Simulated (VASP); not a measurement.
A run of VASP 6.6.1 is set up as follows.

The input INCAR:

```
SYSTEM = SnSO
PREC     = Accurate       ! precision mode
ENCUT    = 520            ! plane-wave cutoff, eV
EDIFF    = 1E-6           ! SCF threshold, eV
ISMEAR   = -1             ! smearing method
SIGMA    = 0.02           ! smearing width, eV
LREAL    = .False.        ! projectors in reciprocal space
LASPH    = .True.         ! aspherical terms in the spheres
NELM     = 60             ! most SCF steps
ALGO     = Normal         ! electronic algorithm
ISIF     = 2              ! what is computed and relaxed
LWAVE    = .False.        ! write WAVECAR
LCHARG   = .False.        ! write CHGCAR
LDIPOL   = .True.       
IDIPOL   = 3            
DIPOL    = 0.5 0.5 0.309
GGA      = PE             ! functional
NBANDS   = 20             ! bands
```

Contents of KPOINTS:

```
Automatic mesh
0
Gamma
  12 12 1
  0 0 0
```

Contents of POSCAR:

```
SnSO
1.0
    3.4272658752      0.0000000000      0.0000000000
   -1.7136329376      2.9680993135      0.0000000000
    0.0000000000      0.0000000000     29.1107887816
Sn O S
1 1 1
Direct
    0.0000000000      0.0000000000      0.3160354285
    0.3333333333      0.6666666667      0.3476726641
    0.6666666667      0.3333333333      0.2637830929
```

Potentials or basis: VASP PAW PBE potentials, release 64 (Sn_d, O, S).

Command:

```console
$ cat potpaw_PBE.64/Sn_d/POTCAR potpaw_PBE.64/O/POTCAR potpaw_PBE.64/S/POTCAR > POTCAR
$ mpirun -np 1 vasp_std > vasp.out
```

Q: Predict the band gap on the k mesh.

A: 0.88 eV.

Q: What does it give for the largest force?

A: 0.427 eV/Å.

Forces on the atoms (eV/Å):
```
Sn   0.000  0.000 -0.066
O    0.000  0.000  0.427
S    0.000  0.000 -0.361
```

Caveat: spin-orbit coupling is left out, which moves the levels of the heavy elements.

Timing: a run of the PBE single point behind this (3 atoms in its input) took 3.4 min on one MPI rank of Intel Xeon Platinum 8259CL (Skylake/Cascade Lake). The host was shared with other jobs, which can slow a run.
